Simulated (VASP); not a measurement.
# TiSi6Mo (R3m) in VASP: relaxation of cell and atoms with PBE

Aim: the relaxation of cell and atoms of TiSi6Mo with PBE.

All numbers are computed with VASP 6.6.1; they aren't measurements. Logs are shortened: lines on timing, memory, paths and dates and some standing lists are left out, and cuts for length are marked.

## Step 1: The cell of the first run

The structure is trigonal, space group R3m (No. 160). Conventional cell: a = 7.419 Å, b = 7.419 Å, c = 7.493 Å, α = 90.00°, β = 90.00°, γ = 120.00°. Ti (site symmetry 3m) has 12 Si at 2.72 to 2.82 Å and 1 Mo at 2.91 Å within 3.6 Å. Within 3.2 Å of Si (site symmetry 1) lie 5 Si at 2.43 to 2.53 Å and 2 Mo at 2.67 to 2.87 Å and 2 Ti at 2.72 to 2.82 Å. Within 3.5 Å of Mo (site symmetry 3m) lie 12 Si at 2.67 to 2.87 Å and 1 Ti at 2.91 Å.

The cell was generated, and may not be a known phase.

## Step 2: Relaxation of cell and atoms, PBE

Input file INCAR:

```
SYSTEM = TiSi6Mo
  PREC = Accurate
  ENCUT = 600
  EDIFF = 1E-6
  ISMEAR = 0
  SIGMA = 0.1
  LREAL = .False.
  LASPH = .True.
  NELM = 80
  ALGO = Normal
  ISIF = 3
  LWAVE = .False.
  LCHARG = .False.
  GGA = PE
  IBRION = 2
  NSW = 100
  EDIFFG = -0.01
```

Input file KPOINTS:

```
regular mesh
0
Gamma
  6 6 6
  0 0 0
```

Input file POSCAR:

```
TiSi6Mo
1.0
    3.7094920272      2.1416762205      2.4975719919
   -3.7094920272      2.1416762205      2.4975719919
    0.0000000000     -4.2833524409      2.4975719919
Ti Si Mo
1 6 1
Direct
    0.7125965349      0.7125965349      0.7125965349
    0.9020417815      0.2291517242      0.5697483443
    0.5697483443      0.9020417815      0.2291517242
    0.2291517242      0.5697483443      0.9020417815
    0.5697483443      0.2291517242      0.9020417815
    0.2291517242      0.9020417815      0.5697483443
    0.9020417815      0.5697483443      0.2291517242
    0.1014258853      0.1014258853      0.1014258853
```

Potentials or basis: VASP PAW PBE potentials, release 64 (Ti_sv, Si, Mo_sv).

Started as:

```bash
$ cat potpaw_PBE.64/Ti_sv/POTCAR potpaw_PBE.64/Si/POTCAR potpaw_PBE.64/Mo_sv/POTCAR > POTCAR
$ mpirun -np 1 vasp_std > vasp.out
```

OUTCAR:

```text
SYSTEM = TiSi6Mo
   PREC = Accurate
   ENCUT = 600
   EDIFF = 1E-6
   ISMEAR = 0
   LREAL = .False.
   LASPH = .True.
   NELM = 80
   ISIF = 3
   GGA = PE
   IBRION = 2
   NSW = 100
   EDIFFG = -0.01

 ion  position               nearest neighbor table
   1  0.713  0.713  0.713-   3 2.72   7 2.72   6 2.72   2 2.72   4 2.72   5 2.72   3 2.82   7 2.82
                             4 2.82   5 2.82   2 2.82   6 2.82   8 2.91
   2  0.902  0.229  0.570-   6 2.43   5 2.47   3 2.50   4 2.50   7 2.53   8 2.67   1 2.72   1 2.82
                             8 2.87
   3  0.570  0.902  0.229-   5 2.43   7 2.47   2 2.50   4 2.50   6 2.53   8 2.67   1 2.72   1 2.82
                             8 2.87
   4  0.229  0.570  0.902-   7 2.43   6 2.47   2 2.50   3 2.50   5 2.53   8 2.67   1 2.72   1 2.82
                             8 2.87
   5  0.570  0.229  0.902-   3 2.43   2 2.47   6 2.50   7 2.50   4 2.53   8 2.67   1 2.72   1 2.82
                             8 2.87
   6  0.229  0.902  0.570-   2 2.43   4 2.47   7 2.50   5 2.50   3 2.53   8 2.67   1 2.72   1 2.82
                             8 2.87
   7  0.902  0.570  0.229-   4 2.43   3 2.47   6 2.50   5 2.50   2 2.53   8 2.67   1 2.72   1 2.82
                             8 2.87
   8  0.101  0.101  0.101-   2 2.67   6 2.67   3 2.67   7 2.67   4 2.67   5 2.67   2 2.87   6 2.87
                             4 2.87   5 2.87   3 2.87   7 2.87   1 2.91

  LATTYP: Found a trigonal (rhomboedric) cell.
 ALAT       =     4.9583237075
 COS(alpha) =    -0.1194098563

  Lattice vectors:

 A1 = (   3.7094920272,   2.1416762205,   2.4975719919)
 A2 = (  -3.7094920272,   2.1416762205,   2.4975719919)
 A3 = (   0.0000000000,  -4.2833524409,   2.4975719919)

Analysis of symmetry for initial positions (statically):
=====================================================================
 Subroutine PRICEL returns:
 Original cell was already a primitive cell.

 Routine SETGRP: Setting up the symmetry group for a
 trigonal (rhombohedral) supercell.

 Subroutine GETGRP returns: Found  6 space group operations
 (whereof  6 operations were pure point group operations)
 out of a pool of 12 trial point group operations.

The static configuration has the point symmetry C_3v.

Analysis of symmetry for dynamics (positions and initial velocities):
=====================================================================
 Subroutine PRICEL returns:
 Original cell was already a primitive cell.

 Routine SETGRP: Setting up the symmetry group for a
 trigonal (rhombohedral) supercell.

 Subroutine GETGRP returns: Found  6 space group operations
 (whereof  6 operations were pure point group operations)
 out of a pool of 12 trial point group operations.

The dynamic configuration has the point symmetry C_3v.

[... 117 lines left out ...]
   ISYM   =      2    0-nonsym 1-usesym 2-fastsym
   POTIM  = 0.5000    time-step for ionic-motion
   TEBEG  =    0.0;   TEEND  =   0.0 temperature during run
   PSTRESS=    0.0 pullay stress
   NELECT =      50.0000    total number of electrons
   NUPDOWN=      -1.0000    fix difference up-down
   EMIN   =  10.00;   EMAX   =-10.00  energy-range for DOS
   EFERMI =   0.00;   METHOD = LEGACY
   ISMEAR =     0;   SIGMA  =   0.10  broadening in eV -4-tet -1-fermi 0-gaus
   EFERMI_NEDOS =   21; number of points for ismear=-14 and -15
   IALGO  =     38    algorithm
   IMIX   =      4    mixing-type and parameters
     AMIX     =   0.40;   BMIX     =  1.00
     AMIX_MAG =   1.60;   BMIX_MAG =  1.00
  volume/ion in A,a.u.               =      14.88       100.43
  Fermi-wavevector in a.u.,A,eV,Ry     =   1.225986  2.316778 20.450137  1.503043
  Thomas-Fermi vector in A             =   2.361004
   LORBIT       =      0    0 simple, 1 ext, 2 COOP (PROOUT), +10 PAW based schemes
   GGA     = PE    functional components
   LHFCALC =     F    Hartree Fock is set to
   AEXX    =    0.0000 exact exchange contribution
   IVDW    =     0    specifies the selected vdW correction
   LEPSILON=     F    determine dielectric tensor
   LRPA    =     F    only Hartree local field effects (RPA)
 conjugate gradient relaxation of ions
 non-spin polarized calculation
 Gauss-broadening in eV      SIGMA  =   0.10
  energy-cutoff  :      600.00
  volume of cell :      119.05
 maximum number of plane-waves:      4006
   NGX = 19   NGY = 19   NGZ = 19

--------------------------------------- Ionic step        1  -------------------------------------------

 number of electron      50.0000003 magnetization

 Free energy of the ion-electron system (eV)
  ---------------------------------------------------
  ext. energy  EPLUGINS =         0.00000000
  ---------------------------------------------------
  free energy    TOTEN  =       -51.55662977 eV

  energy without entropy =      -51.53635136  energy(sigma->0) =      -51.54649056

------------------------ aborting loop because EDIFF is reached ----------------------------------------

  FORCE on cell =-STRESS in cart. coord.  units (eV):
  Direction    XX          YY          ZZ          XY          YZ          ZX
  --------------------------------------------------------------------------------------
  -------------------------------------------------------------------------------------
  Total        0.2181180      0.2181180      0.0681587     -0.0000000      0.0000000      0.0000000
  in kB        2.9353810      2.9353810      0.9172634     -0.0000000      0.0000000      0.0000000
  external PRESSURE =       2.2626752 kB  Pullay stress =       0.0000000 kB
[... 71 lines left out ...]
--------------------------------------- Ionic step        3  -------------------------------------------

 number of electron      50.0000001 magnetization

 E-fermi :   9.9824     XC(G=0): -11.4045

 val. band max:        9.9445279406   @ k =   0.3333   0.3333   0.0000
 cond. band min:       9.9876047689   @ k =  -0.3333   0.3333   0.1667
 fundamental gap:      0.0430768283
 Fermi energy:         9.9824071259

 k-point     1 :       0.0000    0.0000    0.0000
  band No.  band energies     occupation
      1     -50.8064      2.00000
      2     -46.8432      2.00000
      3     -24.9712      2.00000
      4     -24.9712      2.00000
      5     -24.9030      2.00000
      6     -23.1568      2.00000
[... 992 lines left out ...]
--------------------------------------- Ionic step        8  -------------------------------------------

 number of electron      50.0000004 magnetization

 Free energy of the ion-electron system (eV)
  ---------------------------------------------------
  ext. energy  EPLUGINS =         0.00000000
  ---------------------------------------------------
  free energy    TOTEN  =       -51.56255764 eV

  energy without entropy =      -51.54203464  energy(sigma->0) =      -51.55229614

 E-fermi :  10.0306     XC(G=0): -11.4194

 val. band max:       10.0010344066   @ k =   0.3333   0.3333   0.0000
 cond. band min:      10.0361839914   @ k =  -0.3333   0.5000   0.3333
 fundamental gap:      0.0351495848
 Fermi energy:        10.0306380172

 k-point     1 :       0.0000    0.0000    0.0000
  band No.  band energies     occupation
      1     -50.7642      2.00000
      2     -46.7936      2.00000
      3     -24.9310      2.00000
      4     -24.9310      2.00000
      5     -24.8612      2.00000
      6     -23.1097      2.00000
[... 818 lines left out ...]
  FREE ENERGIE OF THE ION-ELECTRON SYSTEM (eV)
  ---------------------------------------------------
  free  energy   TOTEN  =       -51.5625576440 eV

  energy  without entropy=      -51.5420346375  energy(sigma->0) =      -51.55229614

 reached required accuracy - stopping structural energy minimisation
```

OSZICAR:

```text
N       E                     dE             d eps       ncg     rms          rms(c)
DAV:   1     0.458197600361E+03    0.45820E+03   -0.26125E+04  1920   0.180E+03
DAV:   2    -0.415990580095E+01   -0.46236E+03   -0.45310E+03  1938   0.461E+02
[... 72 lines left out ...]
DAV:   1    -0.515624812614E+02    0.25892E-04   -0.12199E-02  2248   0.141E+00    0.568E-02
DAV:   2    -0.515625880326E+02   -0.10677E-03   -0.17705E-03  1960   0.256E-01    0.414E-02
DAV:   3    -0.515625712012E+02    0.16831E-04   -0.24206E-04  2672   0.859E-02    0.245E-02
DAV:   4    -0.515625599101E+02    0.11291E-04   -0.77374E-05  2744   0.483E-02    0.137E-02
DAV:   5    -0.515625574349E+02    0.24752E-05   -0.23133E-05  2744   0.340E-02    0.555E-03
DAV:   6    -0.515625576440E+02   -0.20912E-06   -0.24473E-06  1788   0.104E-02
   8 F= -.51562558E+02 E0= -.51552296E+02  d E =-.510633E-04
```

CONTCAR:

```text
TiSi6Mo
   1.00000000000000
     3.7157802128487694    2.1453067061770597    2.4932472181461431
    -3.7157802128487694    2.1453067061770597    2.4932472181461431
    -0.0000000000000000   -4.2906134122541246    2.4932472181462928
  Ti              Si              Mo
     1     6     1
Direct
     0.7101866655084333    0.7101866655084333    0.7101866655084332
     0.9038218356442916    0.2307050438938265    0.5693930310893733
     0.5693930310893733    0.9038218356442916    0.2307050438938265
     0.2307050438938265    0.5693930310893733    0.9038218356442916
     0.5693930310893733    0.2307050438938265    0.9038218356442916
     0.2307050438938265    0.9038218356442916    0.5693930310893733
     0.9038218356442916    0.5693930310893733    0.2307050438938265
     0.0978796334366011    0.0978796334366011    0.0978796334366010

  0.00000000E+00  0.00000000E+00  0.00000000E+00
  0.00000000E+00  0.00000000E+00  0.00000000E+00
  0.00000000E+00  0.00000000E+00  0.00000000E+00
  0.00000000E+00  0.00000000E+00  0.00000000E+00
  0.00000000E+00  0.00000000E+00  0.00000000E+00
  0.00000000E+00  0.00000000E+00  0.00000000E+00
  0.00000000E+00  0.00000000E+00  0.00000000E+00
  0.00000000E+00  0.00000000E+00  0.00000000E+00
```

Run time: 11 min. Hardware: 1 thread of Intel Xeon Platinum 8375C at 2.90GHz (Ice Lake), shared host; peak memory 0.34 GiB.

Results:

* Free energy: -51.5626 eV
* Relaxed volume: 14.91 Å³/atom
* Relaxed cell: a = 4.962 Å, b = 4.962 Å, c = 4.962 Å, α = 96.97°, β = 96.97°, γ = 96.97°
* Space group after relaxing (to 0.1 Å): R3m (No. 160)
* Energy gained by relaxing: 0.7 meV/atom
* Ionic steps: 8
* Pressure after relaxing: 0.0 GPa
* Largest force after relaxing: 0.010 eV/Å
* Band gap on the k mesh: zero (bands 25 and 26 overlap by 0.85 eV)

Forces in eV/Å, atoms in the order of the input:
```
Ti   0.000  0.000 -0.010
Si  -0.002 -0.003  0.001
Si   0.003  0.000  0.001
Si  -0.002  0.003  0.001
Si   0.002  0.003  0.001
Si   0.002 -0.003  0.001
Si  -0.003  0.000  0.001
Mo   0.000  0.000  0.003
```

The path:
```
step  energy change (eV)  largest force (eV/Å)  pressure (GPa)  volume (Å³)
   1              0.0000                0.1160            0.23       119.05
   2             -0.0033                0.1013           -0.20       119.41
   3             -0.0039                0.0907           -0.50       119.66
   4             -0.0053                0.0467            0.13       119.12
   5             -0.0053                0.0514            0.08       119.18
   6             -0.0057                0.0307            0.04       119.22
   7             -0.0059                0.0208           -0.02       119.28
   8             -0.0059                0.0096            0.01       119.25
```

Final structure:
```
CELL_PARAMETERS angstrom
3.71578 2.14531 2.49325
-3.71578 2.14531 2.49325
0.00000 -4.29061 2.49325
ATOMIC_POSITIONS crystal
Ti 0.71019 0.71019 0.71019
Si 0.90382 0.23071 0.56939
Si 0.56939 0.90382 0.23070
Si 0.23071 0.56939 0.90382
Si 0.56939 0.23071 0.90382
Si 0.23071 0.90382 0.56939
Si 0.90382 0.56939 0.23070
Mo 0.09788 0.09788 0.09788
```

The gap in the log of VASP goes by the Fermi energy; the results here count the filled bands.